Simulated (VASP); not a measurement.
# PtS2 in VASP: further runs, part 2 of 2

VASP 6.6.1. The steps go on from the part before.

**3. Relaxation of the atoms, PBEsol**

The input, INCAR:

```
SYSTEM = PtS2
PREC = Accurate ; ENCUT = 450
EDIFF = 1E-7 ; ISMEAR = -1
SIGMA = 0.05 ; LREAL = .FALSE.
LASPH = .TRUE. ; NELM = 120
ALGO = Normal ; ISIF = 2
LWAVE = .FALSE. ; LCHARG = .FALSE.
GGA = PS ; IBRION = 2
NSW = 100 ; EDIFFG = -0.03
GGA_COMPAT = .FALSE. ; NELMIN = 4
NELMDL = -8
```

The input, KPOINTS:

```
regular mesh
0
G
  9 9 1
  0 0 0
```

The input, POSCAR:

```
PtS2
1.0
    3.4651630000      0.0000000000      0.0000000000
   -1.7325810000      3.0009200000      0.0000000000
    0.0000000000      0.0000000000     18.0000000000
Pt S
1 2
Direct
    0.0000000000      0.0000000000      0.5000000000
    0.3333330000      0.6666670000      0.5676030000
    0.6666670000      0.3333330000      0.4323970000
```

Potentials or basis: VASP PAW PBE potentials, release 64 (Pt, S).

Launch:

```sh
cat potpaw_PBE.64/Pt/POTCAR potpaw_PBE.64/S/POTCAR > POTCAR
mpirun -np 1 vasp_std > vasp.out
```

OUTCAR:

```text
SYSTEM = PtS2
   PREC = Accurate
   ENCUT = 450
   EDIFF = 1E-7
   ISMEAR = -1
   LREAL = .FALSE.
   LASPH = .TRUE.
   NELM = 120
   ISIF = 2
   GGA = PS
   IBRION = 2
   NSW = 100
   EDIFFG = -0.03
   NELMIN = 4
   NELMDL = -8

 ion  position               nearest neighbor table
   1  0.000  0.000  0.500-   2 2.34   3 2.34   3 2.34   2 2.34   3 2.34   2 2.34
   2  0.333  0.667  0.568-   1 2.34   1 2.34   1 2.34
   3  0.667  0.333  0.432-   1 2.34   1 2.34   1 2.34

  LATTYP: Found a hexagonal cell.
 ALAT       =     3.4651630000
 C/A-ratio  =     5.1945608331

  Lattice vectors:

 A1 = (   3.4651630000,   0.0000000000,   0.0000000000)
 A2 = (  -1.7325810000,   3.0009200000,   0.0000000000)
 A3 = (   0.0000000000,   0.0000000000,  18.0000000000)

Analysis of symmetry for initial positions (statically):
=====================================================================
 Subroutine PRICEL returns:
 Original cell was already a primitive cell.

 Routine SETGRP: Setting up the symmetry group for a
 hexagonal supercell.

 Subroutine GETGRP returns: Found 12 space group operations
 (whereof 12 operations were pure point group operations)
 out of a pool of 24 trial point group operations.

The static configuration has the point symmetry D_3d.

Analysis of symmetry for dynamics (positions and initial velocities):
=====================================================================
 Subroutine PRICEL returns:
 Original cell was already a primitive cell.

 Routine SETGRP: Setting up the symmetry group for a
 hexagonal supercell.

 Subroutine GETGRP returns: Found 12 space group operations
 (whereof 12 operations were pure point group operations)
 out of a pool of 24 trial point group operations.

The dynamic configuration has the point symmetry D_3d.

 Subroutine INISYM returns: Found 12 space group operations
 (whereof 12 operations are pure point group operations),
 and found     1 'primitive' translations

----------------------------------------------------------------------------------------

                                     Primitive cell

  volume of cell :     187.1762

  direct lattice vectors                    reciprocal lattice vectors
     3.465163000  0.000000000  0.000000000     0.288586713  0.166615523  0.000000000
    -1.732581000  3.000920000  0.000000000     0.000000000  0.333231142  0.000000000
     0.000000000  0.000000000 18.000000000     0.000000000  0.000000000  0.055555556

  length of vectors
     3.465163000  3.465163455 18.000000000     0.333231186  0.333231142  0.055555556

  position of ions in fractional coordinates (direct lattice)
     0.000000000  0.000000000  0.500000000
     0.333333000  0.666667000  0.567603000
     0.666667000  0.333333000  0.432397000

  ion indices of the primitive-cell ions
   primitive index   ion index
                 1           1
                 2           2
                 3           3

----------------------------------------------------------------------------------------

 KPOINTS: regular mesh

Automatic generation of k-mesh.
 Grid dimensions read from file:
 generate k-points for:    9    9    1

 Generating k-lattice:

  Cartesian coordinates                     Fractional coordinates (reciprocal lattice)
     0.032065190  0.018512836  0.000000000     0.111111111 -0.000000000  0.000000000
     0.000000000  0.037025682  0.000000000     0.000000000  0.111111111  0.000000000
     0.000000000  0.000000000  0.055555556     0.000000000  0.000000000  1.000000000

  Length of vectors
     0.037025687  0.037025682  0.055555556

  Shift w.r.t. Gamma in fractional coordinates (k-lattice)
     0.000000000  0.000000000  0.000000000

 Subroutine IBZKPT returns following result:
 ===========================================

 Found     12 irreducible k-points:

 Following reciprocal coordinates:
            Coordinates               Weight
  0.000000  0.000000  0.000000      1.000000
  0.111111  0.000000  0.000000      6.000000
  0.222222  0.000000  0.000000      6.000000
  0.333333  0.000000  0.000000      6.000000
  0.444444  0.000000  0.000000      6.000000
  0.111111  0.111111  0.000000      6.000000
  0.222222  0.111111  0.000000     12.000000
  0.333333  0.111111  0.000000     12.000000
  0.444444  0.111111  0.000000      6.000000
  0.222222  0.222222  0.000000      6.000000
  0.333333  0.222222  0.000000     12.000000
  0.333333  0.333333  0.000000      2.000000
   k-points           NKPTS =     12   k-points in BZ     NKDIM =     12   number of bands    NBANDS=     15
   number of dos      NEDOS =    301   number of ions     NIONS =      3
   total plane-waves  NPLWV =  72576
   dimension x,y,z NGX =    24 NGY =   24 NGZ =  126
   dimension x,y,z NGXF=    48 NGYF=   48 NGZF=  252
   ions per type =               1   2
   NGX,Y,Z   is equivalent  to a cutoff of  11.51, 11.51, 11.64 a.u.
   NGXF,Y,Z  is equivalent  to a cutoff of  23.03, 23.03, 23.27 a.u.
 SYSTEM =  PtS2
   PREC   = accura    normal or accurate (medium, high low for compatibility)
   ISTART =      0    job   : 0-new  1-cont  2-samecut
   ICHARG =      2    charge: 1-file 2-atom 10-const
   ISPIN  =      1    spin polarized calculation?
   LNONCOLLINEAR =      F non collinear calculations
   LSORBIT =      F    spin-orbit coupling
   LASPH  =      T    aspherical Exc in radial PAW
   ENCUT  =  450.0 eV  33.07 Ry    5.75 a.u.   5.99  5.99 31.13*2*pi/ulx,y,z
   NELM   =    120;   NELMIN=  4; NELMDL= -8     # of ELM steps
   EDIFF  = 0.1E-06   stopping-criterion for ELM
   LREAL  =      F    real-space projection
   EDIFFG = -.3E-01   stopping-criterion for IOM
   NSW    =    100    number of steps for IOM
   IBRION =      2    ionic relax: 0-MD 1-quasi-New 2-CG
   NFREE  =      1    steps in history (QN), initial steepest desc. (CG)
   ISIF   =      2    stress and relaxation
   ISYM   =      2    0-nonsym 1-usesym 2-fastsym
   POTIM  = 0.5000    time-step for ionic-motion
   TEBEG  =    0.0;   TEEND  =   0.0 temperature during run
   PSTRESS=    0.0 pullay stress
   NELECT =      22.0000    total number of electrons
   NUPDOWN=      -1.0000    fix difference up-down
   EMIN   =  10.00;   EMAX   =-10.00  energy-range for DOS
   EFERMI =   0.00;   METHOD = LEGACY
   ISMEAR =    -1;   SIGMA  =   0.05  broadening in eV -4-tet -1-fermi 0-gaus
   EFERMI_NEDOS =   21; number of points for ismear=-14 and -15
   IALGO  =     38    algorithm
   IMIX   =      4    mixing-type and parameters
     AMIX     =   0.40;   BMIX     =  1.00
     AMIX_MAG =   1.60;   BMIX_MAG =  1.00
  volume/ion in A,a.u.               =      62.39       421.04
  Fermi-wavevector in a.u.,A,eV,Ry     =   0.801922  1.515413  8.749622  0.643079
  Thomas-Fermi vector in A             =   1.909501
   LORBIT       =      0    0 simple, 1 ext, 2 COOP (PROOUT), +10 PAW based schemes
   GGA     = PS    functional components
   LHFCALC =     F    Hartree Fock is set to
   AEXX    =    0.0000 exact exchange contribution
   IVDW    =     0    specifies the selected vdW correction
   LEPSILON=     F    determine dielectric tensor
   LRPA    =     F    only Hartree local field effects (RPA)
 conjugate gradient relaxation of ions
 non-spin polarized calculation
  energy-cutoff  :      450.00
  volume of cell :      187.18
 maximum number of plane-waves:      4092
 NGX is ok and might be reduce to    24
   NGX = 11   NGY = 11   NGZ = 63

--------------------------------------- Ionic step        1  -------------------------------------------

 number of electron      22.0000003 magnetization

 Free energy of the ion-electron system (eV)
  ---------------------------------------------------
  ext. energy  EPLUGINS =         0.00000000
  ---------------------------------------------------
  free energy    TOTEN  =       -16.88656580 eV

  energy without entropy =      -16.88656579  energy(sigma->0) =      -16.88656579

------------------------ aborting loop because EDIFF is reached ----------------------------------------

  FORCE on cell =-STRESS in cart. coord.  units (eV):
  Direction    XX          YY          ZZ          XY          YZ          ZX
  --------------------------------------------------------------------------------------
  -------------------------------------------------------------------------------------
  Total        2.7289786      2.7289801      1.3922741      0.0000005      0.0000000      0.0000000
  in kB       23.3593163     23.3593290     11.9174885      0.0000039      0.0000000      0.0000000
  external PRESSURE =      19.5453780 kB  Pullay stress =       0.0000000 kB
[... 59 lines left out ...]
  energy  without entropy=      -16.9076034828  energy(sigma->0) =      -16.90760349

--------------------------------------- Ionic step        3  -------------------------------------------

 number of electron      21.9999998 magnetization

 Free energy of the ion-electron system (eV)
  ---------------------------------------------------
  ext. energy  EPLUGINS =         0.00000000
  ---------------------------------------------------
  free energy    TOTEN  =       -16.90971496 eV

  energy without entropy =      -16.90971496  energy(sigma->0) =      -16.90971496

 E-fermi :  -1.8227     XC(G=0):  -3.7365

 val. band max:       -2.7638438641   @ k =   0.1111   0.0000   0.0000
 cond. band min:      -0.8993996536   @ k =   0.2222   0.0000   0.0000
 fundamental gap:      1.8644442105
 Fermi energy:        -1.8227211031

 k-point     1 :       0.0000    0.0000    0.0000
  band No.  band energies     occupation
      1     -17.0922      2.00000
      2     -14.7797      2.00000
      3      -8.5128      2.00000
      4      -8.5127      2.00000
      5      -8.3862      2.00000
      6      -5.8121      2.00000
      7      -5.8121      2.00000
      8      -3.6919      2.00000
      9      -3.6046      2.00000
     10      -2.9084      2.00000
     11      -2.9084      2.00000
     12       0.6410      0.00000
     13       0.6410      0.00000
     14       2.7690      0.00000
     15       3.0250      0.00000
[... 226 lines left out ...]
  FREE ENERGIE OF THE ION-ELECTRON SYSTEM (eV)
  ---------------------------------------------------
  free  energy   TOTEN  =       -16.9097149610 eV

  energy  without entropy=      -16.9097149554  energy(sigma->0) =      -16.90971496

 reached required accuracy - stopping structural energy minimisation
```

OSZICAR:

```text
N       E                     dE             d eps       ncg     rms          rms(c)
DAV:   1     0.163063632441E+03    0.16306E+03   -0.75651E+03   360   0.995E+02
DAV:   2    -0.274483885649E+01   -0.16581E+03   -0.15919E+03   527   0.203E+02
DAV:   3    -0.179772396714E+02   -0.15232E+02   -0.15144E+02   465   0.753E+01
[... 50 lines left out ...]
DAV:   8    -0.169097143263E+02   -0.11937E-06   -0.15299E-07   360   0.262E-03    0.954E-04
DAV:   9    -0.169097144739E+02   -0.14757E-06   -0.21334E-08   341   0.116E-03    0.674E-04
DAV:  10    -0.169097147795E+02   -0.30563E-06   -0.38718E-08   306   0.923E-04    0.755E-04
DAV:  11    -0.169097149102E+02   -0.13070E-06   -0.20844E-08   348   0.576E-04    0.591E-04
DAV:  12    -0.169097149610E+02   -0.50715E-07   -0.47739E-09   362   0.369E-04
   3 F= -.16909715E+02 E0= -.16909715E+02  d E =-.231492E-01
```

CONTCAR:

```text
PtS2
   1.00000000000000
     3.4651630000000000    0.0000000000000000    0.0000000000000000
    -1.7325809999999999    3.0009199999999998    0.0000000000000000
     0.0000000000000000    0.0000000000000000   18.0000000000000000
  Pt              S
     1     2
Direct
     0.0000000000000000    0.0000000000000000    0.5000000000000000
     0.3333330000000032    0.6666669999999968    0.5698509336842451
     0.6666669999999968    0.3333330000000032    0.4301490663157548

  0.00000000E+00  0.00000000E+00  0.00000000E+00
  0.00000000E+00  0.00000000E+00  0.00000000E+00
  0.00000000E+00  0.00000000E+00  0.00000000E+00
```

It took 62 s on 1 thread of Intel Xeon 6975P-C (Granite Rapids), shared host; peak memory 0.26 GiB.

Results:

```
Free energy               : -16.9097 eV
Energy gained by relaxing : 7.7 meV/atom
Ionic steps               : 3
Band gap on the k mesh    : 1.86 eV, indirect (least direct gap 1.96 eV)
```

The path:
```csv
step,energy change (eV),largest force (eV/Å),pressure (GPa)
1,0.0000,0.5813,1.95
2,-0.0210,0.1729,1.17
3,-0.0231,0.0014,0.84
```

Final structure:
```yaml
crystal:
  lattice:
    - [3.46516, 0.00000, 0.00000]
    - [-1.73258, 3.00092, 0.00000]
    - [0.00000, 0.00000, 18.00000]
  atoms:
    - { symbol: Pt, position: [0.00000, 0.00000, 0.50000] }
    - { symbol: S, position: [0.33333, 0.66667, 0.56985] }
    - { symbol: S, position: [0.66667, 0.33333, 0.43015] }
```

Levels at points of the mesh, in eV from the valence-band top:
```
           k point  band 8  band 9  band 10  band 11  band 12  band 13  band 14  band 15
(0.00, 0.00, 0.00)   -0.93   -0.84    -0.14    -0.14     3.40     3.40     5.53     5.79
```

Caveat: the PAW data sets were made with another functional, which shifts forces and pressure a little; spin-orbit coupling is left out, which moves the levels of the heavy elements.
